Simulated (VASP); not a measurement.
Input of a VASP 6.6.1 run:

File INCAR:

```
SYSTEM = Ti
ALGO = Fast
EDIFF = 1E-6
ENCUT = 520
GGA = PS
ISIF = 2
ISMEAR = 0
LASPH = .True.
LCHARG = .False.
LREAL = .False.
LWAVE = .False.
NBANDS = 19
NELM = 60
PREC = Accurate
SIGMA = 0.15
```

Contents of KPOINTS:

```
k-points
0
Gamma
  18 18 10
  0 0 0
```

The input POSCAR:

```
Ti
1.0
    2.9499978604      0.0000000000      0.0000000000
   -1.4749989302      2.5547730882      0.0000000000
    0.0000000000      0.0000000000      4.8734400000
Ti
2
Direct
    0.3333333333      0.6666666667      0.2500000000
    0.6666666667      0.3333333333      0.7500000000
```

Potentials or basis: VASP PAW PBE potentials, release 64 (Ti_sv).

The run is started by

```sh
$ cat potpaw_PBE.64/Ti_sv/POTCAR > POTCAR
$ mpirun -np 1 vasp_std > vasp.out
```

Question: What does it give for the pressure?

Answer: -9.6 GPa.

Question: Predict the band gap on the k mesh.

Answer: Zero (bands 12 and 13 overlap by 0.94 eV).

Stress tensor (GPa, compression positive):
```
 -8.24   0.00   0.00
  0.00  -8.24   0.00
  0.00   0.00 -12.45
```

Caveat: the cell differs from its parent crystal (strain +0.000 along x and y, +0.040 along z); the cell stands under tension; the PAW data sets were made with another functional, which shifts forces and pressure a little.

Time and hardware: the PBEsol single point behind this (2 atoms in its input) needed 4.2 min of wall time on one MPI rank of AMD EPYC 9R45 (Zen 5). The host was shared with other jobs, which can slow a run.
